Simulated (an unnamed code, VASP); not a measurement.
# PtSe2: VASP beside the unnamed code

```
Pt Se
1.0
     3.60513    0.00000    0.00000
     0.00000    3.60513    0.00000
     0.00000    0.00000   10.76874
Pt Se
2 4
Direct
  0.50000 0.00000 0.42457
  0.00000 0.50000 0.57543
  0.00000 0.00000 0.00000
  0.50000 0.50000 0.00000
  0.50000 0.00000 0.65633
  0.00000 0.50000 0.34367
```

Alike in both runs: functional PBE; k mesh 10 × 10 × 4; occupations gaussian, width 0.1 eV; no spin polarisation.

The unnamed code relaxed the structure, and its values are those at the end. VASP's run is a single point on that final structure, the one shown.

|  | VASP | unnamed code |
| --- | --- | --- |
| version | VASP 6.6.1 | unnamed code |
| potentials or method | VASP PAW PBE potentials, release 64 (Pt, Se) | scalar-relativistic, plane waves, PAW |
| plane-wave cutoff (eV) | 520 | 420 |
| valence electrons in the cell | 44 | 100 |

|  | VASP | unnamed code | unnamed code less VASP |
| --- | --- | --- | --- |
| gap on the k mesh at the Fermi level (eV) | none | none | - |
| pressure (GPa) | 0.0 | 0.0 | -0.01 |
| rms of the force components (eV/Å) | 0.005 | 0.000 | -0.0047 |

A gap of «none» marks a metal or a gap that the smearing closes. The functional is the same, so the differences come from potentials, cutoffs and numerics. VASP's potentials hold 44 valence electrons a cell and the unnamed code's 100, so a difference there can come from the potentials and not from the codes.

Neither program's run includes spin-orbit coupling.

Run times:

|  | VASP | unnamed code |
| --- | --- | --- |
| wall time | not given | 6.2 min |
| run on | 1 core | 1 thread |
| processor | Intel Xeon 8259CL | not recorded |
| launch command | `mpirun -np 1 vasp_std > vasp.out` | `dft run input.yaml --threads 1 --pin off --max-ram 2560MiB --backend cpu --events-out ev --progress --plain --runs-dir out` |

Each time is that of a single run on a host shared with other jobs, which can slow it. The unnamed code's time covers its whole relaxation, of 22 steps. The unnamed code was a development build. These times show the scale of the cost.
